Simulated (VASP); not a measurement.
# BeFe2N2 (P-4m2) in VASP: a series of runs, part 3 of 3

VASP 6.6.1. Earlier steps stand in the parts before.

## Step 5: Relaxation of cell and atoms, PBE (atoms taken out)

INCAR reads:

```
SYSTEM = BeFe2N2
  ALGO = Fast
  EDIFF = 1E-7
  EDIFFG = -0.01
  ENCUT = 600
  GGA = PE
  IBRION = 2
  ISIF = 3
  ISMEAR = 0
  LASPH = .TRUE.
  LCHARG = .FALSE.
  LREAL = .FALSE.
  LWAVE = .FALSE.
  NELM = 100
  NSW = 100
  PREC = Accurate
  SIGMA = 0.1
```

KPOINTS reads:

```
k-points
0
G
  12 12 10
  0 0 0
```

POSCAR reads:

```
BeFe2N2
1.0
    3.2427255556      0.0000000000      0.0000000000
    0.0000000000      3.2427255556      0.0000000000
    0.0000000000      0.0000000000      4.3192141577
Be Fe N
1 2 2
Direct
    0.0000000000      0.0000000000      0.0000000000
    0.5000000000      0.5000000000      0.5000000000
    0.0000000000      0.0000000000      0.5000000000
    0.5000000000      0.0000000000      0.7465752539
    0.0000000000      0.5000000000      0.2534247461
```

Potentials or basis: VASP PAW PBE potentials, release 64 (Be, Fe, N).

Command:

```bash
cat potpaw_PBE.64/Be/POTCAR potpaw_PBE.64/Fe/POTCAR potpaw_PBE.64/N/POTCAR > POTCAR
mpirun -np 1 vasp_std > vasp.out
```

OUTCAR:

```text
SYSTEM = BeFe2N2
   EDIFF = 1E-7
   EDIFFG = -0.01
   ENCUT = 600
   GGA = PE
   IBRION = 2
   ISIF = 3
   ISMEAR = 0
   LASPH = .TRUE.
   LREAL = .FALSE.
   NELM = 100
   NSW = 100
   PREC = Accurate

 ion  position               nearest neighbor table
   1  0.000  0.000  0.000-   4 1.96   5 1.96   5 1.96   4 1.96   3 2.16   3 2.16
   2  0.500  0.500  0.500-   4 1.94   5 1.94   4 1.94   5 1.94   3 2.29   3 2.29   3 2.29   3 2.29

   3  0.000  0.000  0.500-   4 1.94   5 1.94   5 1.94   4 1.94   1 2.16   1 2.16   2 2.29   2 2.29
                             2 2.29   2 2.29
   4  0.500  0.000  0.747-   2 1.94   3 1.94   2 1.94   3 1.94   1 1.96   1 1.96
   5  0.000  0.500  0.253-   2 1.94   3 1.94   3 1.94   2 1.94   1 1.96   1 1.96

  LATTYP: Found a simple tetragonal cell.
 ALAT       =     3.2427255556
 C/A-ratio  =     1.3319703082

  Lattice vectors:

 A1 = (   3.2427255556,   0.0000000000,   0.0000000000)
 A2 = (   0.0000000000,   3.2427255556,   0.0000000000)
 A3 = (   0.0000000000,   0.0000000000,   4.3192141577)

Analysis of symmetry for initial positions (statically):
=====================================================================
 Subroutine PRICEL returns:
 Original cell was already a primitive cell.

 Routine SETGRP: Setting up the symmetry group for a
 simple tetragonal supercell.

 Subroutine GETGRP returns: Found  8 space group operations
 (whereof  8 operations were pure point group operations)
 out of a pool of 16 trial point group operations.

The static configuration has the point symmetry D_2d.

Analysis of symmetry for dynamics (positions and initial velocities):
=====================================================================
 Subroutine PRICEL returns:
 Original cell was already a primitive cell.

 Routine SETGRP: Setting up the symmetry group for a
 simple tetragonal supercell.

 Subroutine GETGRP returns: Found  8 space group operations
 (whereof  8 operations were pure point group operations)
 out of a pool of 16 trial point group operations.

The dynamic configuration has the point symmetry D_2d.

 Subroutine INISYM returns: Found  8 space group operations
 (whereof  8 operations are pure point group operations),
 and found     1 'primitive' translations

----------------------------------------------------------------------------------------

                                     Primitive cell

  volume of cell :      45.4177

  direct lattice vectors                    reciprocal lattice vectors
     3.242725556  0.000000000  0.000000000     0.308382557  0.000000000  0.000000000
     0.000000000  3.242725556  0.000000000     0.000000000  0.308382557  0.000000000
     0.000000000  0.000000000  4.319214158     0.000000000  0.000000000  0.231523597

  length of vectors
     3.242725556  3.242725556  4.319214158     0.308382557  0.308382557  0.231523597

  position of ions in fractional coordinates (direct lattice)
     0.000000000  0.000000000  0.000000000
     0.500000000  0.500000000  0.500000000
     0.000000000  0.000000000  0.500000000
     0.500000000  0.000000000  0.746575254
     0.000000000  0.500000000  0.253424746

  ion indices of the primitive-cell ions
   primitive index   ion index
                 1           1
                 2           2
                 3           3
                 4           4
                 5           5
[... 34 lines left out ...]
  0.416667  0.000000  0.000000      4.000000
[... 16 lines left out ...]
  0.333333  0.333333  0.000000      4.000000
  0.416667  0.333333  0.000000      8.000000
 [... further k-points ...]
   k-points           NKPTS =    168   k-points in BZ     NKDIM =    168   number of bands    NBANDS=     18
   number of dos      NEDOS =    301   number of ions     NIONS =      5
   total plane-waves  NPLWV =  28224
   dimension x,y,z NGX =    28 NGY =   28 NGZ =   36
   dimension x,y,z NGXF=    56 NGYF=   56 NGZF=   72
   ions per type =               1   2   2
   NGX,Y,Z   is equivalent  to a cutoff of  14.35, 14.35, 13.86 a.u.
   NGXF,Y,Z  is equivalent  to a cutoff of  28.71, 28.71, 27.71 a.u.
 SYSTEM =  BeFe2N2
   PREC   = accura    normal or accurate (medium, high low for compatibility)
   ISTART =      0    job   : 0-new  1-cont  2-samecut
   ICHARG =      2    charge: 1-file 2-atom 10-const
   ISPIN  =      1    spin polarized calculation?
   LNONCOLLINEAR =      F non collinear calculations
   LSORBIT =      F    spin-orbit coupling
   LASPH  =      T    aspherical Exc in radial PAW
   ENCUT  =  600.0 eV  44.10 Ry    6.64 a.u.   6.48  6.48  8.63*2*pi/ulx,y,z
   NELM   =    100;   NELMIN=  2; NELMDL= -5     # of ELM steps
   EDIFF  = 0.1E-06   stopping-criterion for ELM
   LREAL  =      F    real-space projection
   EDIFFG = -.1E-01   stopping-criterion for IOM
   NSW    =    100    number of steps for IOM
   IBRION =      2    ionic relax: 0-MD 1-quasi-New 2-CG
   NFREE  =      1    steps in history (QN), initial steepest desc. (CG)
   ISIF   =      3    stress and relaxation
   ISYM   =      2    0-nonsym 1-usesym 2-fastsym
   POTIM  = 0.5000    time-step for ionic-motion
   TEBEG  =    0.0;   TEEND  =   0.0 temperature during run
   PSTRESS=    0.0 pullay stress
   NELECT =      28.0000    total number of electrons
   NUPDOWN=      -1.0000    fix difference up-down
   EMIN   =  10.00;   EMAX   =-10.00  energy-range for DOS
   EFERMI =   0.00;   METHOD = LEGACY
   ISMEAR =     0;   SIGMA  =   0.10  broadening in eV -4-tet -1-fermi 0-gaus
   EFERMI_NEDOS =   21; number of points for ismear=-14 and -15
   IALGO  =     68    algorithm
   IMIX   =      4    mixing-type and parameters
     AMIX     =   0.40;   BMIX     =  1.00
     AMIX_MAG =   1.60;   BMIX_MAG =  1.00
  volume/ion in A,a.u.               =       9.08        61.30
  Fermi-wavevector in a.u.,A,eV,Ry     =   1.393325  2.633003 26.413737  1.941355
  Thomas-Fermi vector in A             =   2.516982
   LORBIT       =      0    0 simple, 1 ext, 2 COOP (PROOUT), +10 PAW based schemes
   GGA     = PE    functional components
   LHFCALC =     F    Hartree Fock is set to
   AEXX    =    0.0000 exact exchange contribution
   IVDW    =     0    specifies the selected vdW correction
   LEPSILON=     F    determine dielectric tensor
   LRPA    =     F    only Hartree local field effects (RPA)
 conjugate gradient relaxation of ions
 non-spin polarized calculation
 RMM-DIIS sequential band-by-band and
 Gauss-broadening in eV      SIGMA  =   0.10
  energy-cutoff  :      600.00
  volume of cell :       45.42
 maximum number of plane-waves:      1545
 NGX is ok and might be reduce to    28
   NGX = 13   NGY = 13   NGZ = 17

--------------------------------------- Ionic step        1  -------------------------------------------

 number of electron      28.0000000 magnetization

 Free energy of the ion-electron system (eV)
  ---------------------------------------------------
  ext. energy  EPLUGINS =         0.00000000
  ---------------------------------------------------
  free energy    TOTEN  =       -36.68517091 eV

  energy without entropy =      -36.67441549  energy(sigma->0) =      -36.67979320

------------------------ aborting loop because EDIFF is reached ----------------------------------------

  FORCE on cell =-STRESS in cart. coord.  units (eV):
  Direction    XX          YY          ZZ          XY          YZ          ZX
  --------------------------------------------------------------------------------------
  -------------------------------------------------------------------------------------
  Total        0.0915570      0.0915570      0.3227601      0.0000000     -0.0000000      0.0000000
  in kB        3.2298107      3.2298107     11.3858456      0.0000000     -0.0000000      0.0000000
  external PRESSURE =       5.9484890 kB  Pullay stress =       0.0000000 kB
[... 104 lines left out ...]
--------------------------------------- Ionic step        4  -------------------------------------------

 number of electron      27.9999996 magnetization

 Free energy of the ion-electron system (eV)
  ---------------------------------------------------
  ext. energy  EPLUGINS =         0.00000000
  ---------------------------------------------------
  free energy    TOTEN  =       -36.68789242 eV

  energy without entropy =      -36.67673109  energy(sigma->0) =      -36.68231175

 E-fermi :   6.6212     XC(G=0): -12.0400

 val. band max:        6.6171152695   @ k =   0.5000   0.3333   0.2000
 cond. band min:       6.6251011855   @ k =   0.0000   0.0000   0.0000
 fundamental gap:      0.0079859160
 Fermi energy:         6.6212468178

 k-point     1 :       0.0000    0.0000    0.0000
  band No.  band energies     occupation
      1     -10.7472      2.00000
      2      -9.0965      2.00000
      3      -1.1236      2.00000
      4       0.2961      2.00000
      5       0.4919      2.00000
      6       0.4919      2.00000
[... 481 lines left out ...]
      5       0.6455      2.00000
      6       1.2385      2.00000
[... 10 lines left out ...]
     17       7.6669      0.00000
     18       8.0458      0.00000

 [... further k-points ...]
[... 5 lines left out ...]
  --------------------------------------------------------------------------------------
  -------------------------------------------------------------------------------------
  Total       -0.0004897     -0.0004897     -0.0086446      0.0000000      0.0000000      0.0000000
  in kB       -0.0172888     -0.0172888     -0.3052221      0.0000000      0.0000000      0.0000000
  external PRESSURE =      -0.1132666 kB  Pullay stress =       0.0000000 kB
[... 20 lines left out ...]
  FREE ENERGIE OF THE ION-ELECTRON SYSTEM (eV)
  ---------------------------------------------------
  free  energy   TOTEN  =       -36.6878924220 eV

  energy  without entropy=      -36.6767310868  energy(sigma->0) =      -36.68231175

 reached required accuracy - stopping structural energy minimisation
```

OSZICAR:

```text
N       E                     dE             d eps       ncg     rms          rms(c)
DAV:   1     0.241021284233E+03    0.24102E+03   -0.14856E+04  6048   0.202E+03
DAV:   2    -0.480966717643E+01   -0.24583E+03   -0.23892E+03  6048   0.406E+02
DAV:   3    -0.407227435749E+02   -0.35913E+02   -0.34671E+02  9260   0.161E+02
[... 60 lines left out ...]
RMM:   7    -0.366878953522E+02   -0.43016E-05   -0.14834E-04  7298   0.781E-02    0.154E-02
RMM:   8    -0.366878918651E+02    0.34871E-05   -0.32378E-05  7051   0.481E-02    0.597E-03
RMM:   9    -0.366878927245E+02   -0.85941E-06   -0.16015E-05  7601   0.228E-02    0.380E-03
RMM:  10    -0.366878925735E+02    0.15101E-06   -0.35730E-06  6857   0.115E-02    0.265E-03
RMM:  11    -0.366878923893E+02    0.18417E-06   -0.17501E-06  5812   0.816E-03    0.894E-04
RMM:  12    -0.366878924220E+02   -0.32634E-07   -0.66310E-07  4261   0.510E-03
   4 F= -.36687892E+02 E0= -.36682312E+02  d E =-.944903E-03
```

CONTCAR:

```text
BeFe2N2
   1.00000000000000
     3.2368689071106354    0.0000000000000000    0.0000000000000000
     0.0000000000000000    3.2368689071106354    0.0000000000000000
     0.0000000000000000   -0.0000000000000000    4.3310067441467233
  Be              Fe              N
     1     2     2
Direct
     0.0000000000000000    1.0000000000000000    0.0000000000000000
     0.5000000000000000    0.5000000000000000    0.5000000000000000
     1.0000000000000000    1.0000000000000000    0.5000000000000000
     0.5000000000000000    0.0000000000000000    0.7493240870546624
     0.0000000000000000    0.5000000000000000    0.2506759129453376

  0.00000000E+00  0.00000000E+00  0.00000000E+00
  0.00000000E+00  0.00000000E+00  0.00000000E+00
  0.00000000E+00  0.00000000E+00  0.00000000E+00
  0.00000000E+00  0.00000000E+00  0.00000000E+00
  0.00000000E+00  0.00000000E+00  0.00000000E+00
```

It took 13 min on 1 thread of Oxide Virtual Turin-like, shared host; peak memory 0.28 GiB.

Results:

| Item | Value |
| --- | --- |
| Free energy | -36.6879 eV |
| Relaxed volume | 9.08 Å³/atom |
| Relaxed cell | a = 3.237 Å, b = 3.237 Å, c = 4.331 Å, α = 90.00°, β = 90.00°, γ = 90.00° |
| Space group after relaxing (to 0.1 Å) | P-4m2 (No. 115) |
| Energy gained by relaxing | 0.5 meV/atom |
| Ionic steps | 4 |
| Pressure after relaxing | 0.0 GPa |
| Largest force after relaxing | 0.005 eV/Å |
| Band gap on the k mesh | zero (bands 14 and 15 overlap by 0.64 eV) |

Forces in eV/Å, atoms in the order of the input:
```
Be   0.000  0.000  0.000
Fe   0.000  0.000  0.000
Fe   0.000  0.000  0.000
N    0.000  0.000  0.005
N    0.000  0.000 -0.005
```

The path:
```tsv
step	energy change (eV)	largest force (eV/Å)	pressure (GPa)	volume (Å³)
1	0.0000	0.2030	0.59	45.42
2	-0.0014	0.0328	-1.36	45.64
3	-0.0018	0.0377	-0.77	45.57
4	-0.0027	0.0048	-0.01	45.38
```

Final structure:
```
Be Fe N
1.0
     3.23687    0.00000    0.00000
     0.00000    3.23687    0.00000
     0.00000    0.00000    4.33101
Be Fe N
1 2 2
Direct
  0.00000 0.00000 0.00000
  0.50000 0.50000 0.50000
  0.00000 0.00000 0.50000
  0.50000 0.00000 0.74932
  0.00000 0.50000 0.25068
```

Levels at points of the mesh, in eV from the Fermi level:
| k point | band 12 | band 13 | band 14 | band 15 | band 16 | band 17 |
| --- | --- | --- | --- | --- | --- | --- |
| (0.00, 0.00, 0.00) | 0.00 | 0.00 | 0.06 | 0.30 | 1.33 | 1.46 |
| (0.50, 0.00, 0.00) | -1.89 | -1.47 | -0.95 | 0.65 | 1.05 | 1.30 |
| (0.50, 0.50, 0.00) | -2.66 | -0.89 | -0.18 | -0.17 | -0.17 | 1.08 |
| (0.00, 0.00, 0.50) | 0.30 | 0.40 | 0.40 | 0.66 | 1.46 | 1.51 |
| (0.50, 0.00, 0.50) | -1.72 | -1.50 | -1.09 | 1.23 | 1.57 | 1.83 |
| (0.50, 0.50, 0.50) | -2.23 | -1.20 | -0.78 | -0.19 | -0.19 | 1.25 |

Caveat: the cell differs from its parent crystal (atoms taken out); the run has no spin polarisation.

## Step 6: Relaxation of cell and atoms, PBE, collinear spin, ferromagnetic start (atoms taken out)

INCAR reads:

```
PREC = Accurate
ENCUT = 600
EDIFF = 1E-7
ISMEAR = 0
SIGMA = 0.1
LREAL = False
LASPH = True
NELM = 150
ALGO = Normal
ISIF = 3
LWAVE = False
LCHARG = False
ISPIN = 2
MAGMOM = 0 4 4 0 0
LORBIT = 11
LMAXMIX = 4
GGA = PE
IBRION = 2
NSW = 90
EDIFFG = -0.04
```

KPOINTS reads:

```
regular mesh
0
Gamma
  6 6 4
```

POSCAR reads:

```
BeFe2N2
1.0
    3.3035451700      0.0000000000      0.0000000000
    0.0000000000      3.3035451700      0.0000000000
    0.0000000000      0.0000000000      4.6719183800
Be Fe N
1 2 2
Direct
    0.0000000000      0.0000000000      0.0000000000
    0.5000000000      0.5000000000      0.5000000000
    0.0000000000      0.0000000000      0.5000000000
    0.5000000000      0.0000000000      0.7500000000
    0.0000000000      0.5000000000      0.2500000000
```

Potentials or basis: VASP PAW PBE potentials, release 64 (Be, Fe, N).

Command:

```bash
cat potpaw_PBE.64/Be/POTCAR potpaw_PBE.64/Fe/POTCAR potpaw_PBE.64/N/POTCAR > POTCAR
mpirun -np 1 vasp_std > vasp.out
```

Wall time 12 min (1 thread of Oxide Virtual Turin-like, shared host); peak memory 0.21 GiB.

It converged, with:

```yaml
Free_energy: -36.6846 eV
Relaxed_volume: 9.06 Å³/atom
Relaxed_cell: a = 3.238 Å, b = 3.238 Å, c = 4.321 Å, α = 90.00°, β = 90.00°, γ = 90.00°
Space_group_after_relaxing_to_0.1_Å: P-4m2 (No. 115)
Energy_gained_by_relaxing: 91.9 meV/atom
Ionic_steps: 6
Pressure_after_relaxing: 0.6 GPa
Largest_force_after_relaxing: 0.014 eV/Å
Band_gap_on_the_k_mesh: zero (filled and empty bands overlap)
Net_moment: 0.00 μB per cell
Valence_electrons_inside_the_program's_atomic_spheres: Be 0.90; Fe 7.76, 7.97; N 3.65
```

Forces on the atoms (eV/Å):
```
Be   0.000  0.000  0.000
Fe   0.000  0.000  0.000
Fe   0.000  0.000  0.000
N    0.000  0.000 -0.014
N    0.000  0.000  0.014
```

Stress tensor (GPa, compression positive):
```
0.68 0.00 0.00
0.00 0.68 0.00
0.00 0.00 0.33
```

The path:
```csv
step,energy change (eV),largest force (eV/Å),pressure (GPa),volume (Å³)
1,0.0000,0.9051,-20.93,50.99
2,0.0030,2.0994,31.82,41.77
3,-0.3960,0.2935,-0.01,46.01
4,-0.3962,0.3263,0.56,45.91
5,-0.4548,0.0586,0.49,45.47
6,-0.4594,0.0144,0.56,45.31
```

Final structure:
```xyz
5
Lattice="3.2381 0.0000 0.0000 0.0000 3.2381 0.0000 0.0000 0.0000 4.3214" Properties=species:S:1:pos:R:3 pbc="T T T"
Be    0.0000    0.0000    0.0000
Fe    1.6190    1.6190    2.1607
Fe    0.0000    0.0000    2.1607
N     1.6190    0.0000    3.2358
N     0.0000    1.6190    1.0855
```

Levels at points of the mesh, in eV from the Fermi level:
Spin up:
| k point | band 12 | band 13 | band 14 | band 15 | band 16 | band 17 |
| --- | --- | --- | --- | --- | --- | --- |
| (0.00, 0.00, 0.00) | 0.01 | 0.01 | 0.07 | 0.31 | 1.33 | 1.47 |
| (0.50, 0.00, 0.00) | -1.89 | -1.46 | -0.94 | 0.66 | 1.06 | 1.32 |
| (0.50, 0.50, 0.00) | -2.65 | -0.88 | -0.17 | -0.17 | -0.16 | 1.09 |
| (0.00, 0.00, 0.50) | 0.31 | 0.41 | 0.41 | 0.70 | 1.47 | 1.53 |
| (0.50, 0.00, 0.50) | -1.72 | -1.49 | -1.09 | 1.25 | 1.58 | 1.84 |
| (0.50, 0.50, 0.50) | -2.22 | -1.19 | -0.77 | -0.18 | -0.18 | 1.26 |
Spin down:
```tsv
k point	band 11	band 12	band 13	band 14	band 15	band 16	band 17	band 18
(0.00, 0.00, 0.00)	-0.43	0.01	0.01	0.07	0.31	1.33	1.47	2.12
(0.50, 0.00, 0.00)	-1.94	-1.89	-1.46	-0.94	0.66	1.06	1.32	1.71
(0.50, 0.50, 0.00)	-2.79	-2.65	-0.88	-0.17	-0.17	-0.16	1.09	1.45
(0.00, 0.00, 0.50)	-0.46	0.31	0.41	0.41	0.70	1.47	1.53	1.53
(0.50, 0.00, 0.50)	-1.89	-1.72	-1.49	-1.09	1.25	1.58	1.84	1.91
(0.50, 0.50, 0.50)	-2.62	-2.22	-1.19	-0.77	-0.18	-0.18	1.26	1.56
```

Caveat: the cell differs from its parent crystal (atoms taken out); the moments typed at the start vanished in this run.

## Step 7: The runs side by side

| task | spin | cell | k mesh | cutoff (eV) | gap on the mesh (eV) | pressure (GPa) | largest force (eV/Å) |
| --- | --- | --- | --- | --- | --- | --- | --- |
| single point | off | a = 3.236, b = 3.236, c = 4.324 Å, 5 atoms, atomic positions A | 12 × 12 × 10 | 520 | none | 1.1 | 0.14 |
| single point | collinear, ferromagnetic start | a = 3.304, b = 3.304, c = 4.672 Å, 5 atoms, atomic positions B | 6 × 6 × 4 | 520 | none | -20.8 | 0.91 |
| relaxation of cell and atoms | off | relaxed from a = 3.243, b = 3.243, c = 4.319 Å, 5 atoms, atomic positions C | 12 × 12 × 10 | 600 | none | 0.0 | - |

Alike in all rows: level PBE; potentials or basis VASP PAW PBE potentials, release 64 (Be, Fe, N); smearing gaussian 0.1 eV.

Caveats: the stress differs along the axes, from -25 to -19 GPa (at least some runs).

Absolute energies hang on the potentials; compare differences alone.

The gap in the log of VASP goes by the Fermi energy; the results here count the filled bands.